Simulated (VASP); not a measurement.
# Cd (P6_3/mmc) in VASP: relaxation of cell and atoms with PBEsol

Aim: the relaxation of cell and atoms of Cd with PBEsol.

All numbers are computed with VASP 6.6.1; they aren't measurements. Logs are shortened: lines on timing, memory, paths and dates and some standing lists are left out, and cuts for length are marked.

## (1) The cell of the first run

The structure is hexagonal, space group P6_3/mmc (No. 194). The conventional cell has a = 2.936 Å, b = 2.936 Å, c = 11.294 Å, α = 90.00°, β = 90.00°, γ = 120.00°. Within 3.9 Å of Cd (site symmetry -3m) lie 12 Cd at 2.94 to 3.29 Å. Within 3.9 Å of Cd (site symmetry -6m2) lie 12 Cd at 2.94 to 3.29 Å.

## (2) Relaxation of cell and atoms, PBEsol

File INCAR:

```
SYSTEM = Cd
  ALGO = Fast
  EDIFF = 1E-6
  EDIFFG = -0.01
  ENCUT = 600
  GGA = PS
  IBRION = 2
  ISIF = 3
  ISMEAR = 0
  LASPH = .TRUE.
  LCHARG = .FALSE.
  LREAL = .FALSE.
  LWAVE = .FALSE.
  NELM = 60
  NSW = 80
  PREC = Accurate
  SIGMA = 0.1
```

File KPOINTS:

```
k-points
0
G
  18 18 4
  0 0 0
```

File POSCAR:

```
Cd
1.0
    2.9355170473      0.0000000000      0.0000000000
   -1.4677585236      2.5422323362      0.0000000000
    0.0000000000      0.0000000000     11.2936320273
Cd
4
Direct
    0.0000000000      0.0000000000      0.0000000000
    0.3333333333      0.6666666667      0.2500000000
    0.0000000000      0.0000000000      0.5000000000
    0.6666666667      0.3333333333      0.7500000000
```

Potentials or basis: VASP PAW PBE potentials, release 64 (Cd).

On the command line:

```sh
$ cat potpaw_PBE.64/Cd/POTCAR > POTCAR
$ mpirun -np 1 vasp_std > vasp.out
```

OUTCAR:

```text
SYSTEM = Cd
   EDIFF = 1E-6
   EDIFFG = -0.01
   ENCUT = 600
   GGA = PS
   IBRION = 2
   ISIF = 3
   ISMEAR = 0
   LASPH = .TRUE.
   LREAL = .FALSE.
   NELM = 60
   NSW = 80
   PREC = Accurate

 ion  position               nearest neighbor table
   1  0.000  0.000  0.000-   2 3.29   4 3.29   2 3.29   4 3.29   4 3.29   2 3.29
   2  0.333  0.667  0.250-   1 3.29   3 3.29   1 3.29   3 3.29   1 3.29   3 3.29
   3  0.000  0.000  0.500-   2 3.29   4 3.29   2 3.29   4 3.29   4 3.29   2 3.29
   4  0.667  0.333  0.750-   1 3.29   3 3.29   1 3.29   3 3.29   1 3.29   3 3.29

  LATTYP: Found a hexagonal cell.
 ALAT       =     2.9355170473
 C/A-ratio  =     3.8472377593

  Lattice vectors:

 A1 = (   2.9355170473,   0.0000000000,   0.0000000000)
 A2 = (  -1.4677585236,   2.5422323362,   0.0000000000)
 A3 = (   0.0000000000,   0.0000000000,  11.2936320273)

Analysis of symmetry for initial positions (statically):
=====================================================================
 Subroutine PRICEL returns:
 Original cell was already a primitive cell.

 Routine SETGRP: Setting up the symmetry group for a
 hexagonal supercell.

 Subroutine GETGRP returns: Found 24 space group operations
 (whereof 12 operations were pure point group operations)
 out of a pool of 24 trial point group operations.

The static configuration has the point symmetry D_3d.
 The point group associated with its full space group is D_6h.

Analysis of symmetry for dynamics (positions and initial velocities):
=====================================================================
 Subroutine PRICEL returns:
 Original cell was already a primitive cell.

 Routine SETGRP: Setting up the symmetry group for a
 hexagonal supercell.

 Subroutine GETGRP returns: Found 24 space group operations
 (whereof 12 operations were pure point group operations)
 out of a pool of 24 trial point group operations.

The dynamic configuration has the point symmetry D_3d.
 The point group associated with its full space group is D_6h.

 Subroutine INISYM returns: Found 24 space group operations
 (whereof 12 operations are pure point group operations),
 and found     1 'primitive' translations

----------------------------------------------------------------------------------------

                                     Primitive cell

  volume of cell :      84.2817

  direct lattice vectors                    reciprocal lattice vectors
     2.935517047  0.000000000  0.000000000     0.340655491  0.196677539  0.000000000
    -1.467758524  2.542232336  0.000000000     0.000000000  0.393355078  0.000000000
     0.000000000  0.000000000 11.293632027     0.000000000  0.000000000  0.088545474

  length of vectors
[... 95 lines left out ...]
   TEBEG  =    0.0;   TEEND  =   0.0 temperature during run
   PSTRESS=    0.0 pullay stress
   NELECT =      48.0000    total number of electrons
   NUPDOWN=      -1.0000    fix difference up-down
   EMIN   =  10.00;   EMAX   =-10.00  energy-range for DOS
   EFERMI =   0.00;   METHOD = LEGACY
   ISMEAR =     0;   SIGMA  =   0.10  broadening in eV -4-tet -1-fermi 0-gaus
   EFERMI_NEDOS =   21; number of points for ismear=-14 and -15
   IALGO  =     68    algorithm
   IMIX   =      4    mixing-type and parameters
     AMIX     =   0.40;   BMIX     =  1.00
     AMIX_MAG =   1.60;   BMIX_MAG =  1.00
  volume/ion in A,a.u.               =      21.07       142.19
  Fermi-wavevector in a.u.,A,eV,Ry     =   1.356992  2.564344 25.054154  1.841428
  Thomas-Fermi vector in A             =   2.483949
   LORBIT       =      0    0 simple, 1 ext, 2 COOP (PROOUT), +10 PAW based schemes
   GGA     = PS    functional components
   LHFCALC =     F    Hartree Fock is set to
   AEXX    =    0.0000 exact exchange contribution
   IVDW    =     0    specifies the selected vdW correction
   LEPSILON=     F    determine dielectric tensor
   LRPA    =     F    only Hartree local field effects (RPA)
 conjugate gradient relaxation of ions
 non-spin polarized calculation
 RMM-DIIS sequential band-by-band and
 Gauss-broadening in eV      SIGMA  =   0.10
  energy-cutoff  :      600.00
  volume of cell :       84.28
 maximum number of plane-waves:      2838
 NGX is ok and might be reduce to    24
   NGX = 11   NGY = 11   NGZ = 45

--------------------------------------- Ionic step        1  -------------------------------------------

 number of electron      48.0000022 magnetization

 Free energy of the ion-electron system (eV)
  ---------------------------------------------------
  ext. energy  EPLUGINS =         0.00000000
  ---------------------------------------------------
  free energy    TOTEN  =        -4.77560008 eV

  energy without entropy =       -4.77157398  energy(sigma->0) =       -4.77358703

------------------------ aborting loop because EDIFF is reached ----------------------------------------

  FORCE on cell =-STRESS in cart. coord.  units (eV):
  Direction    XX          YY          ZZ          XY          YZ          ZX
  --------------------------------------------------------------------------------------
  -------------------------------------------------------------------------------------
  Total        0.3759616      0.3759616      0.0605949      0.0000000     -0.0000000      0.0000000
  in kB        7.1469475      7.1469475      1.1518955      0.0000000     -0.0000000      0.0000000
  external PRESSURE =       5.1485968 kB  Pullay stress =       0.0000000 kB
[... 215 lines left out ...]
--------------------------------------- Ionic step        7  -------------------------------------------

 number of electron      48.0000020 magnetization

 Free energy of the ion-electron system (eV)
  ---------------------------------------------------
  ext. energy  EPLUGINS =         0.00000000
  ---------------------------------------------------
  free energy    TOTEN  =        -4.77734596 eV

  energy without entropy =       -4.77222530  energy(sigma->0) =       -4.77478563

 E-fermi :   2.9769     XC(G=0): -11.2969

 val. band max:        2.9762445034   @ k =   0.2222   0.0556   0.2500
 cond. band min:       2.9851801403   @ k =   0.3333   0.2778   0.0000
 fundamental gap:      0.0089356369
 Fermi energy:         2.9768799070

 k-point     1 :       0.0000    0.0000    0.0000
  band No.  band energies     occupation
      1      -7.0268      2.00000
      2      -6.9032      2.00000
      3      -6.8953      2.00000
      4      -6.7706      2.00000
      5      -6.3452      2.00000
      6      -6.3452      2.00000
[... 733 lines left out ...]
     27       4.6273      0.00000
     28       5.9364      0.00000

 [... further k-points ...]
[... 5 lines left out ...]
  --------------------------------------------------------------------------------------
  -------------------------------------------------------------------------------------
  Total        0.0171950      0.0171950     -0.0226631      0.0000000     -0.0000000     -0.0000000
  in kB        0.3244942      0.3244942     -0.4276850      0.0000000     -0.0000000     -0.0000000
  external PRESSURE =       0.0737678 kB  Pullay stress =       0.0000000 kB
[... 19 lines left out ...]
  FREE ENERGIE OF THE ION-ELECTRON SYSTEM (eV)
  ---------------------------------------------------
  free  energy   TOTEN  =        -4.7773459635 eV

  energy  without entropy=       -4.7722253011  energy(sigma->0) =       -4.77478563

 reached required accuracy - stopping structural energy minimisation
```

OSZICAR:

```text
N       E                     dE             d eps       ncg     rms          rms(c)
DAV:   1     0.431187121683E+03    0.43119E+03   -0.28319E+04  6216   0.195E+03
DAV:   2     0.835132043864E+01   -0.42284E+03   -0.40835E+03  6244   0.480E+02
[... 48 lines left out ...]
   6 F= -.47772775E+01 E0= -.47748018E+01  d E =-.165796E-03
       N       E                     dE             d eps       ncg     rms          rms(c)
DAV:   1    -0.477812677058E+01   -0.84937E-03   -0.29206E-02  6428   0.136E+00    0.157E-01
RMM:   2    -0.477753122275E+01    0.59555E-03   -0.91624E-04  6216   0.276E-01    0.737E-02
RMM:   3    -0.477738426266E+01    0.14696E-03   -0.15029E-04  6216   0.701E-02    0.409E-02
RMM:   4    -0.477734582270E+01    0.38440E-04   -0.57756E-05  6216   0.472E-02    0.107E-02
RMM:   5    -0.477734596348E+01   -0.14078E-06   -0.56062E-06  4911   0.163E-02
   7 F= -.47773460E+01 E0= -.47747856E+01  d E =-.234229E-03
```

Wall time 31 min (1 thread of AMD EPYC 7R13, shared host); peak memory 0.36 GiB.

What came out:

```yaml
Free_energy: -4.7773 eV
Relaxed_volume: 21.22 Å³/atom
Relaxed_cell: a = 2.950 Å, b = 2.950 Å, c = 11.267 Å, α = 90.00°, β = 90.00°, γ = 120.00°
Space_group_after_relaxing_to_0.05_Å: P6_3/mmc (No. 194)
Energy_gained_by_relaxing: 0.4 meV/atom
Ionic_steps: 7
Pressure_after_relaxing: 0.0 GPa
Band_gap_on_the_k_mesh: zero (band 24 reaches 4.59 eV, above the bottom of band 25 at -0.25 eV)
```

The path:
```
step  energy change (eV)  largest force (eV/Å)  pressure (GPa)  volume (Å³)
   1              0.0000                0.0000            0.51        84.28
   2             -0.0015                0.0000           -0.14        85.11
   3             -0.0015                0.0000           -0.03        85.01
   4             -0.0015                0.0000           -0.08        85.03
   5             -0.0016                0.0000           -0.01        84.97
   6             -0.0017                0.0000           -0.03        84.95
   7             -0.0017                0.0000            0.01        84.90
```

Final structure:
```
Cd
1.0
     2.94968    0.00000    0.00000
    -1.47484    2.55450    0.00000
     0.00000    0.00000   11.26746
Cd
4
Direct
  0.00000 0.00000 0.00000
  0.33333 0.66667 0.25000
  0.00000 0.00000 0.50000
  0.66667 0.33333 0.75000
```

Caveat: the PAW data sets were made with another functional, which shifts forces and pressure a little.
